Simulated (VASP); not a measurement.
# Ge2TeO3 (P4/mmm) in VASP: a series of runs

Runs on Ge2TeO3. Level: PBE. Tasks: relaxation of cell and atoms, single point.

Everything below comes from runs of VASP 6.6.1. Logs are shortened: lines on timing, memory, paths and dates and some standing lists are left out, and cuts for length are marked.

### 1 The cell of the first run

Symmetry: P4/mmm, No. 123, tetragonal system. The conventional cell has a = 5.714 Å, b = 5.714 Å, c = 3.614 Å, α = 90.00°, β = 90.00°, γ = 90.00°. Within 2.4 Å of Ge (site symmetry mmm) lie 2 O at 1.81 Å. Te (site symmetry 4/mmm) has 4 Ge at 2.86 Å and 8 O at 3.38 Å and 2 Te at 3.61 Å within 3.8 Å. O (site symmetry mmm) has 2 Ge at 1.81 Å within 2.4 Å. Within 3.8 Å of O (site symmetry 4/mmm) lie 6 O at 2.86 to 3.61 Å and 8 Ge at 3.38 Å.

The cell was generated, and may not be a known phase.

### 2 Relaxation of cell and atoms, PBE

INCAR reads:

```
PREC = Accurate ; ENCUT = 600
EDIFF = 1E-6 ; ISMEAR = 0
SIGMA = 0.1 ; LREAL = F
LASPH = T ; NELM = 100
ALGO = Fast ; ISIF = 3
LWAVE = F ; LCHARG = F
GGA = PE ; IBRION = 2
NSW = 90 ; EDIFFG = -0.04
```

KPOINTS reads:

```
Automatic mesh
0
Gamma
  4 4 6
```

POSCAR reads:

```
Ge2TeO3
1.0
    5.7143844123      0.0000000000      0.0000000000
    0.0000000000      5.7143844123      0.0000000000
    0.0000000000      0.0000000000      3.6139508349
Ge Te O
2 1 3
Direct
    0.5000000000      0.0000000000      0.0000000000
    0.0000000000      0.5000000000      0.0000000000
    0.5000000000      0.5000000000      0.0000000000
    0.5000000000      0.0000000000      0.5000000000
    0.0000000000      0.5000000000      0.5000000000
    0.0000000000      0.0000000000      0.5000000000
```

Potentials or basis: VASP PAW PBE potentials, release 64 (Ge_d, Te, O).

Launch:

```sh
$ cat potpaw_PBE.64/Ge_d/POTCAR potpaw_PBE.64/Te/POTCAR potpaw_PBE.64/O/POTCAR > POTCAR
$ mpirun -np 1 vasp_std > vasp.out
```

OUTCAR:

```text
PREC = Accurate
   ENCUT = 600
   EDIFF = 1E-6
   ISMEAR = 0
   LREAL = F
   LASPH = T
   NELM = 100
   ISIF = 3
   GGA = PE
   IBRION = 2
   NSW = 90
   EDIFFG = -0.04

 ion  position               nearest neighbor table
   1  0.500  0.000  0.000-   4 1.81   4 1.81   3 2.86   3 2.86
   2  0.000  0.500  0.000-   5 1.81   5 1.81   3 2.86   3 2.86
   3  0.500  0.500  0.000-   1 2.86   2 2.86   1 2.86   2 2.86
   4  0.500  0.000  0.500-   1 1.81   1 1.81
   5  0.000  0.500  0.500-   2 1.81   2 1.81
   6  0.000  0.000  0.500-

  LATTYP: Found a simple tetragonal cell.
 ALAT       =     5.7143844123
 C/A-ratio  =     0.6324304727

  Lattice vectors:

 A1 = (   5.7143844123,   0.0000000000,   0.0000000000)
 A2 = (   0.0000000000,   5.7143844123,   0.0000000000)
 A3 = (   0.0000000000,   0.0000000000,   3.6139508349)

Analysis of symmetry for initial positions (statically):
=====================================================================
 Subroutine PRICEL returns:
 Original cell was already a primitive cell.

 Routine SETGRP: Setting up the symmetry group for a
 simple tetragonal supercell.

 Subroutine GETGRP returns: Found 16 space group operations
 (whereof 16 operations were pure point group operations)
 out of a pool of 16 trial point group operations.

The static configuration has the point symmetry D_4h.

Analysis of symmetry for dynamics (positions and initial velocities):
=====================================================================
 Subroutine PRICEL returns:
 Original cell was already a primitive cell.

 Routine SETGRP: Setting up the symmetry group for a
 simple tetragonal supercell.

 Subroutine GETGRP returns: Found 16 space group operations
 (whereof 16 operations were pure point group operations)
 out of a pool of 16 trial point group operations.

The dynamic configuration has the point symmetry D_4h.

 Subroutine INISYM returns: Found 16 space group operations
 (whereof 16 operations are pure point group operations),
 and found     1 'primitive' translations

----------------------------------------------------------------------------------------

                                     Primitive cell
[... 82 lines left out ...]
   total plane-waves  NPLWV =  69120
   dimension x,y,z NGX =    48 NGY =   48 NGZ =   30
   dimension x,y,z NGXF=    96 NGYF=   96 NGZF=   60
   ions per type =               2   1   3
   NGX,Y,Z   is equivalent  to a cutoff of  13.96, 13.96, 13.80 a.u.
   NGXF,Y,Z  is equivalent  to a cutoff of  27.93, 27.93, 27.60 a.u.
 SYSTEM =  unknown system
   PREC   = accura    normal or accurate (medium, high low for compatibility)
   ISTART =      0    job   : 0-new  1-cont  2-samecut
   ICHARG =      2    charge: 1-file 2-atom 10-const
   ISPIN  =      1    spin polarized calculation?
   LNONCOLLINEAR =      F non collinear calculations
   LSORBIT =      F    spin-orbit coupling
   LASPH  =      T    aspherical Exc in radial PAW
   ENCUT  =  600.0 eV  44.10 Ry    6.64 a.u.  11.41 11.41  7.22*2*pi/ulx,y,z
   NELM   =    100;   NELMIN=  2; NELMDL= -5     # of ELM steps
   EDIFF  = 0.1E-05   stopping-criterion for ELM
   LREAL  =      F    real-space projection
   EDIFFG = -.4E-01   stopping-criterion for IOM
   NSW    =     90    number of steps for IOM
   IBRION =      2    ionic relax: 0-MD 1-quasi-New 2-CG
   NFREE  =      1    steps in history (QN), initial steepest desc. (CG)
   ISIF   =      3    stress and relaxation
   ISYM   =      2    0-nonsym 1-usesym 2-fastsym
   POTIM  = 0.5000    time-step for ionic-motion
   TEBEG  =    0.0;   TEEND  =   0.0 temperature during run
   PSTRESS=    0.0 pullay stress
   NELECT =      52.0000    total number of electrons
   NUPDOWN=      -1.0000    fix difference up-down
   EMIN   =  10.00;   EMAX   =-10.00  energy-range for DOS
   EFERMI =   0.00;   METHOD = LEGACY
   ISMEAR =     0;   SIGMA  =   0.10  broadening in eV -4-tet -1-fermi 0-gaus
   EFERMI_NEDOS =   21; number of points for ismear=-14 and -15
   IALGO  =     68    algorithm
   IMIX   =      4    mixing-type and parameters
     AMIX     =   0.40;   BMIX     =  1.00
     AMIX_MAG =   1.60;   BMIX_MAG =  1.00
  volume/ion in A,a.u.               =      19.67       132.73
  Fermi-wavevector in a.u.,A,eV,Ry     =   1.245763  2.354151 21.115241  1.551926
  Thomas-Fermi vector in A             =   2.379971
   LORBIT       =      0    0 simple, 1 ext, 2 COOP (PROOUT), +10 PAW based schemes
   GGA     = PE    functional components
   LHFCALC =     F    Hartree Fock is set to
   AEXX    =    0.0000 exact exchange contribution
   IVDW    =     0    specifies the selected vdW correction
   LEPSILON=     F    determine dielectric tensor
   LRPA    =     F    only Hartree local field effects (RPA)
 conjugate gradient relaxation of ions
 non-spin polarized calculation
 RMM-DIIS sequential band-by-band and
 Gauss-broadening in eV      SIGMA  =   0.10
  energy-cutoff  :      600.00
  volume of cell :      118.01
 maximum number of plane-waves:      3968
 NGX is ok and might be reduce to    48

--------------------------------------- Ionic step        1  -------------------------------------------

 number of electron      51.9999997 magnetization

 Free energy of the ion-electron system (eV)
  ---------------------------------------------------
  ext. energy  EPLUGINS =         0.00000000
  ---------------------------------------------------
  free energy    TOTEN  =       -25.73427949 eV

  energy without entropy =      -25.68972335  energy(sigma->0) =      -25.71200142

------------------------ aborting loop because EDIFF is reached ----------------------------------------

  FORCE on cell =-STRESS in cart. coord.  units (eV):
  Direction    XX          YY          ZZ          XY          YZ          ZX
  --------------------------------------------------------------------------------------
  -------------------------------------------------------------------------------------
  Total       -0.2792686     -0.2792686     -0.6920270      0.0000000     -0.0000000     -0.0000000
  in kB       -3.7915043     -3.7915043     -9.3953396      0.0000000     -0.0000000     -0.0000000
  external PRESSURE =      -5.6594494 kB  Pullay stress =       0.0000000 kB
[... 67 lines left out ...]
--------------------------------------- Ionic step        3  -------------------------------------------

 number of electron      51.9999993 magnetization

 Free energy of the ion-electron system (eV)
  ---------------------------------------------------
  ext. energy  EPLUGINS =         0.00000000
  ---------------------------------------------------
  free energy    TOTEN  =       -25.73587732 eV

  energy without entropy =      -25.69149352  energy(sigma->0) =      -25.71368542

 E-fermi :   2.9746     XC(G=0):  -9.3121

 val. band max:        2.9738356793   @ k =   0.5000   0.0000   0.1667
 cond. band min:       2.9849249777   @ k =   0.0000   0.0000   0.0000
 fundamental gap:      0.0110892984
 Fermi energy:         2.9746212657

 k-point     1 :       0.0000    0.0000    0.0000
  band No.  band energies     occupation
      1     -22.7116      2.00000
      2     -22.7101      2.00000
      3     -22.4749      2.00000
      4     -22.4731      2.00000
      5     -22.4689      2.00000
      6     -22.4678      2.00000
[... 838 lines left out ...]
  FREE ENERGIE OF THE ION-ELECTRON SYSTEM (eV)
  ---------------------------------------------------
  free  energy   TOTEN  =       -25.7358773230 eV

  energy  without entropy=      -25.6914935191  energy(sigma->0) =      -25.71368542

 reached required accuracy - stopping structural energy minimisation
```

OSZICAR:

```text
N       E                     dE             d eps       ncg     rms          rms(c)
DAV:   1     0.621594551867E+03    0.62159E+03   -0.27496E+04  1814   0.360E+03
DAV:   2     0.864235783328E+02   -0.53517E+03   -0.52130E+03  1579   0.937E+02
DAV:   3    -0.259319176230E+02   -0.11236E+03   -0.10919E+03  1805   0.230E+02
DAV:   4    -0.338093872957E+02   -0.78775E+01   -0.78203E+01  1636   0.758E+01
[... 33 lines left out ...]
RMM:   4    -0.257362793424E+02    0.10848E-02   -0.13909E-03  1770   0.295E-01    0.133E-01
RMM:   5    -0.257359014674E+02    0.37787E-03   -0.66435E-04  1724   0.210E-01    0.500E-02
RMM:   6    -0.257358850384E+02    0.16429E-04   -0.15926E-04  1950   0.984E-02    0.330E-02
RMM:   7    -0.257358779646E+02    0.70738E-05   -0.31828E-05  1863   0.549E-02    0.136E-02
RMM:   8    -0.257358773230E+02    0.64162E-06   -0.89069E-06  1476   0.256E-02
   3 F= -.25735877E+02 E0= -.25713685E+02  d E =-.159783E-02
```

It took 9.6 min on 1 thread of Oxide Virtual Turin-like, shared host; peak memory 0.29 GiB.

Results:

```yaml
Free_energy: -25.7359 eV
Relaxed_volume: 19.55 Å³/atom
Relaxed_cell: a = 5.706 Å, b = 5.706 Å, c = 3.601 Å, α = 90.00°, β = 90.00°, γ = 90.00°
Space_group_after_relaxing_to_0.1_Å: P4/mmm (No. 123)
Energy_gained_by_relaxing: 0.3 meV/atom
Ionic_steps: 3
Pressure_after_relaxing: 0.0 GPa
Band_gap_on_the_k_mesh: zero (bands 26 and 27 overlap by 0.49 eV)
```

Step by step:
```
step  energy change (eV)  largest force (eV/Å)  pressure (GPa)  volume (Å³)
   1              0.0000                0.0000           -0.57       118.01
   2             -0.0010                0.0000            0.20       116.83
   3             -0.0016                0.0000           -0.02       117.28
```

Final structure:
```
Ge Te O
1.0
     5.70642    0.00000    0.00000
     0.00000    5.70642    0.00000
     0.00000    0.00000    3.60147
Ge Te O
2 1 3
Direct
  0.50000 0.00000 0.00000
  0.00000 0.50000 0.00000
  0.50000 0.50000 0.00000
  0.50000 0.00000 0.50000
  0.00000 0.50000 0.50000
  0.00000 0.00000 0.50000
```

Caveat: semilocal functionals underestimate gaps, and a narrow one can read as zero; spin-orbit coupling is left out, which moves the levels of the heavy elements.

### 3 Relaxation of cell and atoms, PBE

This run uses another cell than the first one, of 18.90 Å³/atom.

INCAR reads:

```
SYSTEM = Ge2TeO3
PREC = Accurate
ENCUT = 600
EDIFF = 1E-6
ISMEAR = 0
SIGMA = 0.1
LREAL = .False.
LASPH = .True.
NELM = 60
ALGO = Normal
ISIF = 3
LWAVE = .False.
LCHARG = .False.
GGA = PE
IBRION = 2
NSW = 90
EDIFFG = -0.04
```

KPOINTS reads:

```
Automatic mesh
0
Gamma
  4 4 4
  0 0 0
```

POSCAR, as its differences from that of step 2:

```diff
@@ -2,5 +2,5 @@
 1.0
-    5.7143844123      0.0000000000      0.0000000000
-    0.0000000000      5.7143844123      0.0000000000
-    0.0000000000      0.0000000000      3.6139508349
+    4.4148477300      0.0000000000      0.0000000000
+    0.0000000000      4.4148477300      0.0000000000
+    0.0000000000      0.0000000000      5.8175235500
 Ge Te O
```

Potentials or basis: VASP PAW PBE potentials, release 64 (Ge_d, Te, O).

Launch:

```sh
$ cat potpaw_PBE.64/Ge_d/POTCAR potpaw_PBE.64/Te/POTCAR potpaw_PBE.64/O/POTCAR > POTCAR
$ mpirun -np 1 vasp_std > vasp.out
```

Wall time 37 min (1 thread of Oxide Virtual Turin-like, shared host); peak memory 0.26 GiB.

It converged, with:

* Free energy: -25.5961 eV
* Relaxed volume: 18.76 Å³/atom
* Relaxed cell: a = 5.575 Å, b = 5.575 Å, c = 3.622 Å, α = 90.00°, β = 90.00°, γ = 90.00°
* Space group after relaxing (to 0.1 Å): P4/mmm (No. 123)
* Pressure after relaxing: 0.0 GPa
* Band gap on the k mesh: zero (bands 26 and 27 overlap by 0.77 eV)

Final structure:
```xyz
6
Lattice="5.5747 0.0000 0.0000 0.0000 5.5747 0.0000 0.0000 0.0000 3.6224" Properties=species:S:1:pos:R:3 pbc="T T T"
Ge    2.7873    0.0000    0.0000
Ge    5.5747    2.7873    0.0000
Te    2.7873    2.7873    3.6224
O     2.7873    0.0000    1.8112
O     0.0000    2.7873    1.8112
O     5.5747    0.0000    1.8112
```

Levels at points of the mesh, in eV from the Fermi level:
| k point | band 23 | band 24 | band 25 | band 26 | band 27 | band 28 | band 29 | band 30 |
| --- | --- | --- | --- | --- | --- | --- | --- | --- |
| (0.00, 0.00, 0.00) | -1.06 | -1.06 | -0.08 | 0.04 | 0.04 | 0.99 | 3.85 | 3.85 |
| (0.50, 0.00, 0.00) | -1.07 | -0.43 | -0.10 | 0.01 | 0.66 | 0.86 | 2.95 | 3.13 |
| (0.50, 0.50, 0.00) | -0.56 | -0.56 | -0.12 | 0.67 | 0.67 | 0.73 | 1.78 | 3.11 |
| (0.00, 0.00, 0.50) | -2.87 | -1.02 | 0.13 | 0.13 | 1.64 | 1.64 | 1.70 | 1.85 |
| (0.50, 0.00, 0.50) | -1.59 | -0.97 | -0.45 | 0.11 | 0.86 | 1.45 | 1.82 | 2.29 |
| (0.50, 0.50, 0.50) | -1.78 | -1.02 | -0.52 | -0.52 | 0.96 | 1.34 | 2.48 | 3.30 |

Caveat: a cell axis changed by over 15 % at a fixed basis, so the end point is rough; spin-orbit coupling is left out, which moves the levels of the heavy elements.

### 4 Single point, PBE

This run uses another cell than the first one, of 19.90 Å³/atom.

INCAR reads:

```
ALGO = Fast
EDIFF = 1E-6
ENCUT = 520
GGA = PE
ISIF = 2
ISMEAR = 0
LASPH = True
LCHARG = True
LELF = True
LREAL = False
LVHAR = True
LWAVE = False
NBANDS = 35
NELM = 100
PREC = Accurate
SIGMA = 0.1
```

KPOINTS reads:

```
k-points
0
Gamma
  8 8 10
```

POSCAR, as its differences from that of step 3:

```diff
@@ -2,5 +2,5 @@
 1.0
-    4.4148477300      0.0000000000      0.0000000000
-    0.0000000000      4.4148477300      0.0000000000
-    0.0000000000      0.0000000000      5.8175235500
+    5.7521312996      0.0000000000      0.0000000000
+    0.0000000000      5.7521312996      0.0000000000
+    0.0000000000      0.0000000000      3.6084983882
 Ge Te O
```

Launch:

```sh
$ cat potpaw_PBE.64/Ge_d/POTCAR potpaw_PBE.64/Te/POTCAR potpaw_PBE.64/O/POTCAR > POTCAR
$ mpirun -np 1 vasp_std > vasp.out
```

Run time: 13 min. Hardware: 1 thread of Oxide Virtual Turin-like, shared host; peak memory 0.44 GiB.

Results (log left out):

```yaml
Free_energy: -25.7489 eV
Pressure: -0.1 GPa
Band_gap_on_the_k_mesh: zero (bands 26 and 27 overlap by 0.37 eV)
```

Levels at points of the mesh, in eV from the Fermi level:
| k point | band 23 | band 24 | band 25 | band 26 | band 27 | band 28 | band 29 | band 30 |
| --- | --- | --- | --- | --- | --- | --- | --- | --- |
| (0.00, 0.00, 0.00) | -1.16 | -1.16 | 0.00 | 0.00 | 0.01 | 1.03 | 3.76 | 3.76 |
| (0.50, 0.00, 0.00) | -1.19 | -0.35 | -0.03 | 0.00 | 0.26 | 0.93 | 2.98 | 3.03 |
| (0.50, 0.50, 0.00) | -0.46 | -0.46 | -0.01 | 0.27 | 0.27 | 0.84 | 1.87 | 3.02 |
| (0.00, 0.00, 0.50) | -3.01 | -0.94 | 0.10 | 0.10 | 1.54 | 1.54 | 1.59 | 1.71 |
| (0.50, 0.00, 0.50) | -1.87 | -0.90 | -0.33 | 0.09 | 0.90 | 1.32 | 1.59 | 2.12 |
| (0.50, 0.50, 0.50) | -1.74 | -1.37 | -0.38 | -0.38 | 0.87 | 1.30 | 2.05 | 2.59 |

Caveat: semilocal functionals underestimate gaps, and a narrow one can read as zero; spin-orbit coupling is left out, which moves the levels of the heavy elements.

### 5 Overview

| task | cell | k mesh | cutoff (eV) | gap on the mesh (eV) | pressure (GPa) | relaxed volume (Å³/atom) |
| --- | --- | --- | --- | --- | --- | --- |
| relaxation of cell and atoms | relaxed from a = 5.714, b = 5.714, c = 3.614 Å, 6 atoms | 4 × 4 × 6 | 600 | none | 0.0 | 19.55 |
| relaxation of cell and atoms | relaxed from a = 4.415, b = 4.415, c = 5.818 Å, 6 atoms | 4 × 4 × 4 | 600 | none | 0.0 | 18.76 |
| single point | a = 5.752, b = 5.752, c = 3.608 Å, 6 atoms | 8 × 8 × 10 | 520 | none | -0.1 | - |

Alike in all rows: level PBE; potentials or basis VASP PAW PBE potentials, release 64 (Ge_d, Te, O); no spin polarisation; smearing gaussian 0.1 eV.

Caveats: spin-orbit coupling is left out, which moves the levels of the heavy elements; semilocal functionals underestimate gaps, and a narrow one can read as zero (at least some runs); a cell axis changed by over 15 % at a fixed basis, so the end point is rough (at least some runs).

Total energies depend on the potentials used, so only differences within one code and one set of settings carry meaning.

The gap in the log of VASP goes by the Fermi energy; the results here count the filled bands.